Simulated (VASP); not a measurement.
LaPRuO, 8 atoms in the cell. Symmetry: P4/nmm, No. 129, tetragonal system. The conventional cell has a = 4.064 Å, b = 4.064 Å, c = 8.510 Å, α = 90.00°, β = 90.00°, γ = 90.00°. La (site symmetry 4mm) has 4 O at 2.38 Å within 3.1 Å. P (site symmetry 4mm) has 4 Ru at 2.34 Å within 3.1 Å. Ru (site symmetry -4m2) has 4 P at 2.34 Å and 4 Ru at 2.87 Å within 3.1 Å. Within 3.1 Å of O (site symmetry -4m2) lie 4 La at 2.38 Å and 4 O at 2.87 Å. 

| Quantity | Value |
| --- | --- |
| Program | VASP 6.6.1 |
| Task | single point |
| Functional | PBE |
| Potentials or basis | VASP PAW PBE potentials, release 64 (La, P, Ru_pv, O) |
| Cutoff | 520 eV |
| k mesh | 8 × 8 × 4 |
| Occupations | gaussian, width 0.05 eV |
| Spin | no spin polarisation |
| Dipole correction | no |
| k mesh for the DOS | 12 × 12 × 6 |
| Occupations for the DOS | tetrahedron |
| Further INCAR settings | ALGO = Normal; EDIFF = 1e-06 |

Potentials or basis: VASP PAW PBE potentials, release 64 (La, P, Ru_pv, O).

The run is started by

```sh
$ cat potpaw_PBE.64/La/POTCAR potpaw_PBE.64/P/POTCAR potpaw_PBE.64/Ru_pv/POTCAR potpaw_PBE.64/O/POTCAR > POTCAR
$ cp INCAR.step1 INCAR
$ cp KPOINTS.step1 KPOINTS
$ mpirun -np 1 vasp_std > vasp.out
$ cp INCAR.step2 INCAR
$ cp KPOINTS.step2 KPOINTS
$ mpirun -np 1 vasp_std > vasp.out
```

Hardware: 1 thread of Intel(R) Xeon(R) 6975P-C (Granite Rapids), on a shared host.

Problem. How long does it take, and how much memory?

Solution. Run time: 7.6 min on 1 thread of Intel(R) Xeon(R) 6975P-C (Granite Rapids), with other jobs on the host, peak memory 0.72 GiB. Counts: k points 112.
